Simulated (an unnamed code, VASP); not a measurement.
## One calculation of Si, two programs

```
CELL_PARAMETERS angstrom
0.00000 0.00000 3.83736
3.32219 -3.32219 -1.91868
6.64438 6.64438 0.00000
ATOMIC_POSITIONS crystal
Si 0.93363 0.00000 0.17873
Si 0.44837 0.00000 0.67873
Si 0.44837 0.00000 0.32127
Si 0.93363 0.00000 0.82127
Si 0.78812 0.64254 0.00000
Si 0.47242 0.64254 0.50000
Si 0.14558 0.35746 0.00000
Si 0.82988 0.35746 0.50000
```

Change from the starting cell: mode 4 frozen in at -0.354 Å and mode 7 at -0.226 Å (largest displacements).

Alike in both runs: task single point; functional PBEsol; k mesh 10 × 10 × 4; occupations gaussian, width 0.03 eV; no spin polarisation.

```csv
,VASP,unnamed code
version,VASP 6.6.1,unnamed code
potentials or method,"VASP PAW PBE potentials, release 64 (Si)","scalar-relativistic, plane waves, PAW"
plane-wave cutoff (eV),520,420
valence electrons in the cell,32,32
```

The unnamed code gave:

- gap on the k mesh at the Fermi level (eV): none
- pressure (GPa): -2.0
- traceless stress, the component that is largest in VASP (GPa): 0.20
- rms of the force components (eV/Å): 0.552

Question: What did VASP give for the same quantities?

Answer: gap on the k mesh at the Fermi level (eV): none; pressure (GPa): -1.9; traceless stress, the component that is largest in VASP (GPa): 0.20; rms of the force components (eV/Å): 0.551.

VASP's potentials were made for PBE, not for PBEsol, and the unnamed code warns of the same on its side. Atom by atom the forces differ by 0.003 eV/Å (rms over components). A gap of «none» marks a metal or a gap that the smearing closes. With one functional, cell and mesh, what is left measures potentials, basis and numerics.

Cost of the runs:

- unnamed code: 31 s of wall time on 2 threads of an Arm Neoverse N1, started by `dft run input.yaml --threads 2 --pin off --max-ram 4096MiB --backend cpu --events-out ev --progress --plain --runs-dir out`.

Each run was timed once on a host shared with other jobs, which can slow it. A time includes anything else that the run computed. The unnamed code was a development build.
